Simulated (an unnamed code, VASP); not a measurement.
## N in VASP and in the unnamed code

The input INCAR:

```
PREC = Accurate
ENCUT = 520
EDIFF = 1E-7
ISMEAR = 0
SIGMA = 0.05
LREAL = False
LASPH = True
NELM = 80
ALGO = Normal
ISIF = 2
LWAVE = False
LCHARG = False
GGA = CA
NBANDS = 30
```

KPOINTS

```
regular mesh
0
Gamma
  7 7 2
```

File POSCAR:

```
N
1.0
   -3.5269202438      0.0000000000      0.0000000000
   -1.7634601219     -3.0544025283      0.0000000000
   -0.5878200406      1.0181341761     14.3505029787
N
8
Direct
    0.0431874179      0.6234792487      0.8704377462
    0.2017242882      0.4649423784      0.3948271353
    0.0686002026      0.5980664641      0.7941993922
    0.2271370729      0.4395295937      0.3185887812
    0.6143260567      0.7190072766      0.1570218298
    0.4557891864      0.8775441469      0.6326324407
    0.6397388414      0.6935944919      0.0807834757
    0.4812019711      0.8521313622      0.5563940867
```

Input for the unnamed code:

```yaml
crystal:
  lattice:
    - [-3.5269202438, 0.0, 0.0]
    - [-1.7634601219, -3.0544025283, 0.0]
    - [-0.5878200406, 1.0181341761, 14.3505029787]
  atoms:
    - { symbol: "N", position: [0.0431874179, 0.6234792487, 0.8704377462] }
    - { symbol: "N", position: [0.2017242882, 0.4649423784, 0.3948271353] }
    - { symbol: "N", position: [0.0686002026, 0.5980664641, 0.7941993922] }
    - { symbol: "N", position: [0.2271370729, 0.4395295937, 0.3185887812] }
    - { symbol: "N", position: [0.6143260567, 0.7190072766, 0.1570218298] }
    - { symbol: "N", position: [0.4557891864, 0.8775441469, 0.6326324407] }
    - { symbol: "N", position: [0.6397388414, 0.6935944919, 0.0807834757] }
    - { symbol: "N", position: [0.4812019711, 0.8521313622, 0.5563940867] }
basis:
  ecutwfc: 520.0
kpoints:
  mp_grid: { grid: [7, 7, 2] }
hamiltonian:
  xc: lda
scf:
  occupations: { method: gaussian, width: 0.05 }
output:
  forces: true
  stress: true
  eigenvalues: true
```

Alike in both runs: task single point; functional LDA; k mesh 7 × 7 × 2; occupations gaussian, width 0.05 eV; no spin polarisation.

|  | VASP | unnamed code |
| --- | --- | --- |
| version | VASP 6.6.1 | unnamed code |
| potentials or method | VASP PAW LDA potentials, release 64 (N) | scalar-relativistic, plane waves, PAW |
| plane-wave cutoff (eV) | 520 | 520 |
| valence electrons in the cell | 40 | 40 |

```csv
,VASP,unnamed code,unnamed code less VASP
gap on the k mesh at the Fermi level (eV),6.50,6.54,+0.048
least direct gap on the mesh (eV),6.63,6.68,+0.050
pressure (GPa),2.1,-0.1,-2.17
"traceless stress, the component that is largest in VASP (GPa)",4.64,0.00,-4.642
rms of the force components (eV/Å),0.882,0.009,-0.8729
```

LDA's correlation is that of Perdew and Zunger in VASP and of Perdew and Wang (1992) in the unnamed code. Atom by atom the forces differ by 0.885 eV/Å (rms over components).

Noted on VASP's run: the standard files for N, O and F lose accuracy on very short bonds.

How long it took:

- unnamed code: 8.4 s of wall time on 2 threads of an Intel Xeon Platinum 8259CL (Skylake/Cascade Lake), started by `dft run input.yaml --threads 2 --pin off --max-ram 4096MiB --backend cpu --events-out ev --progress --plain --runs-dir out`.

Each time is that of a single run on a shared host, so it is rough. A time includes anything else that the run computed. The unnamed code was a development build.
